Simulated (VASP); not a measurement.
# MgS (I-4m2) in VASP: further runs

Runs on MgS. Level: PBEsol. Tasks: single point.

Program: VASP 6.6.1. These are calculated values, not measurements. Logs are shortened: lines on timing, memory, paths and dates and some standing lists are left out, and cuts for length are marked.

### Step 1. The cell of the first run

The structure is tetragonal, space group I-4m2 (No. 119). The conventional cell has a = 4.036 Å, b = 4.036 Å, c = 5.596 Å, α = 90.00°, β = 90.00°, γ = 90.00°. Within 3.2 Å of Mg (site symmetry -4m2) lie 4 S at 2.46 Å. Within 3.2 Å of S (site symmetry -4m2) lie 4 Mg at 2.46 Å.

### Step 2. Single point, PBEsol (strained cell)

The input, INCAR:

```
SYSTEM = MgS
PREC = Accurate ; ENCUT = 600
EDIFF = 1E-6 ; ISMEAR = 0
SIGMA = 0.02 ; LREAL = .FALSE.
LASPH = .TRUE. ; NELM = 120
ALGO = Normal ; ISIF = 2
LWAVE = .FALSE. ; LCHARG = .FALSE.
GGA = PS ; NBANDS = 11
GGA_COMPAT = .FALSE.
```

The input, KPOINTS:

```
regular mesh
0
G
  6 6 6
  0 0 0
```

The input, POSCAR:

```
MgS
1.0
    0.0000000000      2.8539585523      2.7979399370
    2.8539585523      0.0000000000      2.7979399370
    2.8539585523      2.8539585523      0.0000000000
Mg S
1 1
Direct
    0.0000000000      0.0000000000      0.0000000000
    0.2500000000      0.2500000000      0.2500000000
```

Potentials or basis: VASP PAW PBE potentials, release 64 (Mg, S).

Launch:

```console
> cat potpaw_PBE.64/Mg/POTCAR potpaw_PBE.64/S/POTCAR > POTCAR
> mpirun -np 1 vasp_std > vasp.out
```

OUTCAR:

```text
SYSTEM = MgS
   PREC = Accurate
   ENCUT = 600
   EDIFF = 1E-6
   ISMEAR = 0
   LREAL = .FALSE.
   LASPH = .TRUE.
   NELM = 120
   ISIF = 2
   GGA = PS

 ion  position               nearest neighbor table
   1  0.000  0.000  0.000-   2 2.46   2 2.46   2 2.46   2 2.46
   2  0.250  0.250  0.250-   1 2.46   1 2.46   1 2.46   1 2.46

  LATTYP: Found a body centered tetragonal cell.
 ALAT       =     4.0361068911
 C/A-ratio  =     1.3864548251

  Lattice vectors:

 A1 = (   0.0000000000,  -2.8539585523,  -2.7979399370)
 A2 = (   0.0000000000,   2.8539585523,  -2.7979399370)
 A3 = (   2.8539585523,   0.0000000000,   2.7979399370)

Analysis of symmetry for initial positions (statically):
=====================================================================
 Subroutine PRICEL returns:
 Original cell was already a primitive cell.

 Routine SETGRP: Setting up the symmetry group for a
 body centered tetragonal supercell.

 Subroutine GETGRP returns: Found  8 space group operations
 (whereof  8 operations were pure point group operations)
 out of a pool of 16 trial point group operations.

The static configuration has the point symmetry D_2d.

Analysis of symmetry for dynamics (positions and initial velocities):
=====================================================================
 Subroutine PRICEL returns:
 Original cell was already a primitive cell.

 Routine SETGRP: Setting up the symmetry group for a
 body centered tetragonal supercell.

 Subroutine GETGRP returns: Found  8 space group operations
 (whereof  8 operations were pure point group operations)
 out of a pool of 16 trial point group operations.

The dynamic configuration has the point symmetry D_2d.

 Subroutine INISYM returns: Found  8 space group operations
 (whereof  8 operations are pure point group operations),
 and found     1 'primitive' translations

----------------------------------------------------------------------------------------

                                     Primitive cell

  volume of cell :      45.5789

  direct lattice vectors                    reciprocal lattice vectors
     0.000000000  2.853958552  2.797939937    -0.175195256  0.175195256  0.178702907
     2.853958552  0.000000000  2.797939937     0.175195256 -0.175195256  0.178702907
     2.853958552  2.853958552  0.000000000     0.175195256  0.175195256 -0.178702907

  length of vectors
     3.996692046  3.996692046  4.036106891     0.305485654  0.305485654  0.305485654

  position of ions in fractional coordinates (direct lattice)
     0.000000000  0.000000000  0.000000000
     0.250000000  0.250000000  0.250000000

  ion indices of the primitive-cell ions
   primitive index   ion index
                 1           1
                 2           2

----------------------------------------------------------------------------------------

 KPOINTS: regular mesh

Automatic generation of k-mesh.
 Grid dimensions read from file:
 generate k-points for:    6    6    6

 Generating k-lattice:

  Cartesian coordinates                     Fractional coordinates (reciprocal lattice)
    -0.029199209  0.029199209  0.029783818     0.166666667 -0.000000000  0.000000000
     0.029199209 -0.029199209  0.029783818    -0.000000000  0.166666667  0.000000000
     0.029199209  0.029199209 -0.029783818     0.000000000  0.000000000  0.166666667

  Length of vectors
     0.050914276  0.050914276  0.050914276

  Shift w.r.t. Gamma in fractional coordinates (k-lattice)
     0.000000000  0.000000000  0.000000000

 Subroutine IBZKPT returns following result:
 ===========================================

 Found     30 irreducible k-points:

 Following reciprocal coordinates:
            Coordinates               Weight
  0.000000  0.000000  0.000000      1.000000
  0.166667 -0.000000  0.000000      8.000000
  0.333333  0.000000  0.000000      8.000000
  0.500000 -0.000000  0.000000      4.000000
  0.166667  0.166667  0.000000      2.000000
  0.333333  0.166667  0.000000      8.000000
[... 16 lines left out ...]
  0.333333  0.000000  0.333333      4.000000
  0.500000  0.000000  0.333333     16.000000
 [... further k-points ...]
   k-points           NKPTS =     30   k-points in BZ     NKDIM =     30   number of bands    NBANDS=     11
   number of dos      NEDOS =    301   number of ions     NIONS =      2
   total plane-waves  NPLWV =  32768
   dimension x,y,z NGX =    32 NGY =   32 NGZ =   32
   dimension x,y,z NGXF=    64 NGYF=   64 NGZF=   64
   ions per type =               1   1
   NGX,Y,Z   is equivalent  to a cutoff of  13.31, 13.31, 13.18 a.u.
   NGXF,Y,Z  is equivalent  to a cutoff of  26.62, 26.62, 26.36 a.u.
 SYSTEM =  MgS
   PREC   = accura    normal or accurate (medium, high low for compatibility)
   ISTART =      0    job   : 0-new  1-cont  2-samecut
   ICHARG =      2    charge: 1-file 2-atom 10-const
   ISPIN  =      1    spin polarized calculation?
   LNONCOLLINEAR =      F non collinear calculations
   LSORBIT =      F    spin-orbit coupling
   LASPH  =      T    aspherical Exc in radial PAW
   ENCUT  =  600.0 eV  44.10 Ry    6.64 a.u.   7.98  7.98  8.06*2*pi/ulx,y,z
   NELM   =    120;   NELMIN=  2; NELMDL= -5     # of ELM steps
   EDIFF  = 0.1E-05   stopping-criterion for ELM
   LREAL  =      F    real-space projection
   EDIFFG = 0.1E-04   stopping-criterion for IOM
   NSW    =      0    number of steps for IOM
   IBRION =     -1    ionic relax: 0-MD 1-quasi-New 2-CG
   NFREE  =      0    steps in history (QN), initial steepest desc. (CG)
   ISIF   =      2    stress and relaxation
   ISYM   =      2    0-nonsym 1-usesym 2-fastsym
   POTIM  = 0.5000    time-step for ionic-motion
   TEBEG  =    0.0;   TEEND  =   0.0 temperature during run
   PSTRESS=    0.0 pullay stress
   NELECT =       8.0000    total number of electrons
   NUPDOWN=      -1.0000    fix difference up-down
   EMIN   =  10.00;   EMAX   =-10.00  energy-range for DOS
   EFERMI =   0.00;   METHOD = LEGACY
   ISMEAR =     0;   SIGMA  =   0.02  broadening in eV -4-tet -1-fermi 0-gaus
   EFERMI_NEDOS =   21; number of points for ismear=-14 and -15
   IALGO  =     38    algorithm
   IMIX   =      4    mixing-type and parameters
     AMIX     =   0.40;   BMIX     =  1.00
     AMIX_MAG =   1.60;   BMIX_MAG =  1.00
  volume/ion in A,a.u.               =      22.79       153.79
  Fermi-wavevector in a.u.,A,eV,Ry     =   0.916608  1.732138 11.431207  0.840170
  Thomas-Fermi vector in A             =   2.041483
   LORBIT       =      0    0 simple, 1 ext, 2 COOP (PROOUT), +10 PAW based schemes
   GGA     = PS    functional components
   LHFCALC =     F    Hartree Fock is set to
   AEXX    =    0.0000 exact exchange contribution
   IVDW    =     0    specifies the selected vdW correction
   LEPSILON=     F    determine dielectric tensor
   LRPA    =     F    only Hartree local field effects (RPA)
 non-spin polarized calculation
 Gauss-broadening in eV      SIGMA  =   0.02
  energy-cutoff  :      600.00
  volume of cell :       45.58
 maximum number of plane-waves:      1540
   NGX = 15   NGY = 15   NGZ = 17

 number of electron       8.0000000 magnetization

 Free energy of the ion-electron system (eV)
  ---------------------------------------------------
  ext. energy  EPLUGINS =         0.00000000
  ---------------------------------------------------
  free energy    TOTEN  =        -8.91582390 eV

  energy without entropy =       -8.91582390  energy(sigma->0) =       -8.91582390

 E-fermi :   1.1106     XC(G=0):  -8.5595

 val. band max:        1.0077196579   @ k =   0.0000   0.0000   0.0000
 cond. band min:       4.2472323695   @ k =   0.0000   0.0000   0.0000
 fundamental gap:      3.2395127117
 Fermi energy:         1.1105698031

 k-point     1 :       0.0000    0.0000    0.0000
  band No.  band energies     occupation
      1     -10.2795      2.00000
      2       0.9584      2.00000
      3       0.9584      2.00000
      4       1.0077      2.00000
      5       4.2472      0.00000
      6       8.8308      0.00000
      7       8.8308      0.00000
      8       8.8490      0.00000
      9      11.5826      0.00000
     10      11.9067      0.00000
     11      14.4854      0.00000

 k-point     2 :       0.1667   -0.0000    0.0000
  band No.  band energies     occupation
      1     -10.1272      2.00000
      2      -0.1179      2.00000
      3       0.8590      2.00000
      4       0.9096      2.00000
      5       5.2667      0.00000
      6       8.5662      0.00000
      7       9.0583      0.00000
      8       9.1176      0.00000
      9      11.0321      0.00000
     10      11.2273      0.00000
     11      13.5369      0.00000

 k-point     3 :       0.3333    0.0000    0.0000
  band No.  band energies     occupation
      1      -9.7865      2.00000
      2      -1.5818      2.00000
      3       0.6791      2.00000
      4       0.7611      2.00000
      5       5.9679      0.00000
      6       8.7103      0.00000
      7       8.8591      0.00000
      8       9.0220      0.00000
      9      12.0575      0.00000
     10      12.1120      0.00000
     11      12.9011      0.00000

 k-point     4 :       0.5000   -0.0000    0.0000
  band No.  band energies     occupation
      1      -9.5926      2.00000
      2      -2.1939      2.00000
      3       0.5970      2.00000
      4       0.6934      2.00000
      5       5.9479      0.00000
      6       8.4139      0.00000
      7       8.6127      0.00000
      8       9.3782      0.00000
      9      13.6382      0.00000
     10      14.0180      0.00000
     11      14.2079      0.00000
[... 239 lines left out ...]
 k-point    22 :      -0.3333    0.5000    0.1667
  band No.  band energies     occupation
      1      -9.3519      2.00000
      2      -1.5031      2.00000
      3      -0.6491      2.00000
      4      -0.3309      2.00000
      5       5.7413      0.00000
      6       7.6076      0.00000
      7      10.1861      0.00000
      8      10.3463      0.00000
      9      13.3081      0.00000
     10      14.7224      0.00000
     11      14.8619      0.00000

 k-point    23 :       0.3333    0.0000    0.3333
  band No.  band energies     occupation
      1      -9.6339      2.00000
      2      -1.3883      2.00000
      3       0.1788      2.00000
      4       0.1853      2.00000
      5       5.4495      0.00000
      6       6.9790      0.00000
      7      10.0471      0.00000
      8      11.2219      0.00000
      9      11.4843      0.00000
     10      13.6053      0.00000
     11      16.3666      0.00000

 k-point    24 :       0.5000    0.0000    0.3333
  band No.  band energies     occupation
      1      -9.4395      2.00000
      2      -1.6856      2.00000
      3      -0.4061      2.00000
      4       0.1175      2.00000
      5       5.4261      0.00000
      6       7.3165      0.00000
      7      10.2547      0.00000
      8      11.3068      0.00000
      9      12.5739      0.00000
     10      14.4455      0.00000
     11      15.3928      0.00000

 [... further k-points ...]

------------------------ aborting loop because EDIFF is reached ----------------------------------------

  FORCE on cell =-STRESS in cart. coord.  units (eV):
  Direction    XX          YY          ZZ          XY          YZ          ZX
  --------------------------------------------------------------------------------------
  -------------------------------------------------------------------------------------
  Total       -0.2170234     -0.2170234     -0.1111492      0.0000000      0.0000000      0.0000000
  in kB       -7.6287495     -7.6287495     -3.9070893      0.0000000      0.0000000      0.0000000
  external PRESSURE =      -6.3881961 kB  Pullay stress =       0.0000000 kB

 VOLUME and BASIS-vectors are now :
 -----------------------------------------------------------------------------
  energy-cutoff  :      600.00
  volume of cell :       45.58
      direct lattice vectors                 reciprocal lattice vectors
     0.000000000  2.853958552  2.797939937    -0.175195256  0.175195256  0.178702907
     2.853958552  0.000000000  2.797939937     0.175195256 -0.175195256  0.178702907
     2.853958552  2.853958552  0.000000000     0.175195256  0.175195256 -0.178702907

 POSITION                                       TOTAL-FORCE (eV/Angst)
 -----------------------------------------------------------------------------------
      0.00000      0.00000      0.00000         0.000000      0.000000      0.000000
      1.42698      1.42698      1.39897        -0.000000     -0.000000      0.000000
 -----------------------------------------------------------------------------------
    total drift:                               -0.000000     -0.000000      0.000000

  FREE ENERGIE OF THE ION-ELECTRON SYSTEM (eV)
  ---------------------------------------------------
  free  energy   TOTEN  =        -8.9158239046 eV

  energy  without entropy=       -8.9158239046  energy(sigma->0) =       -8.91582390
```

It took 26 s on 1 thread of Intel Xeon 8481C, shared host; peak memory 0.18 GiB.

What came out:

```yaml
Free_energy: -8.9158 eV
Pressure: -0.6 GPa
Band_gap_on_the_k_mesh: 3.24 eV
```

Caveat: the cell differs from its parent crystal (strained cell); the PAW data sets were made with another functional, which shifts forces and pressure a little. A k mesh can miss the band edges.

### Step 3. Single point, PBEsol (strained cell)

The input, INCAR:

```
SYSTEM = MgS
ALGO     = Normal         ! electronic algorithm
EDIFF    = 1E-6           ! SCF threshold, eV
ENCUT    = 600            ! plane-wave cutoff, eV
GGA      = PS             ! functional
GGA_COMPAT= .FALSE.      
ISIF     = 2              ! what is computed and relaxed
ISMEAR   = 0              ! smearing method
LASPH    = .TRUE.         ! aspherical terms in the spheres
LCHARG   = .TRUE.         ! write CHGCAR
LELF     = .TRUE.         ! ELF
LREAL    = .FALSE.        ! projectors in reciprocal space
LVHAR    = .TRUE.       
LWAVE    = .FALSE.        ! write WAVECAR
NBANDS   = 11             ! bands
NELM     = 120            ! most SCF steps
PREC     = Accurate       ! precision mode
SIGMA    = 0.02           ! smearing width, eV
```

The input, KPOINTS:

```
k-points
0
G
  6 6 6
  0 0 0
```

The input, POSCAR:

```
MgS
1.0
    0.0000000000      2.8539585523      2.7840127468
    2.8539585523      0.0000000000      2.7840127468
    2.8539585523      2.8539585523      0.0000000000
Mg S
1 1
Direct
    0.0000000000      0.0000000000      0.0000000000
    0.2500000000      0.2500000000      0.2500000000
```

Potentials or basis: VASP PAW PBE potentials, release 64 (Mg, S).

Launch:

```console
> cat potpaw_PBE.64/Mg/POTCAR potpaw_PBE.64/S/POTCAR > POTCAR
> mpirun -np 1 vasp_std > vasp.out
```

It took 27 s on 1 thread of Intel Xeon 8481C, shared host; peak memory 0.18 GiB.

It converged, with:

- Free energy: -8.9161 eV
- Pressure: -0.4 GPa
- Band gap on the k mesh: 3.25 eV

Stress tensor (GPa, compression positive):
```
-0.51  0.00  0.00
 0.00 -0.51  0.00
 0.00  0.00 -0.06
```

Levels at points of the mesh, in eV from the valence-band top:
```csv
k point,band 2,band 3,band 4,band 5,band 6,band 7
"(0.00, 0.00, 0.00)",-0.06,-0.06,0.00,3.25,7.83,7.83
"(0.50, 0.00, 0.00)",-3.23,-0.43,-0.31,4.95,7.38,7.63
"(0.50, 0.50, 0.00)",-2.82,-1.17,-1.17,3.63,5.38,11.18
"(0.50, 0.00, 0.50)",-2.93,-1.06,-1.04,3.69,5.57,10.89
```

Caveat: the cell differs from its parent crystal (strained cell); the PAW data sets were made with another functional, which shifts forces and pressure a little.
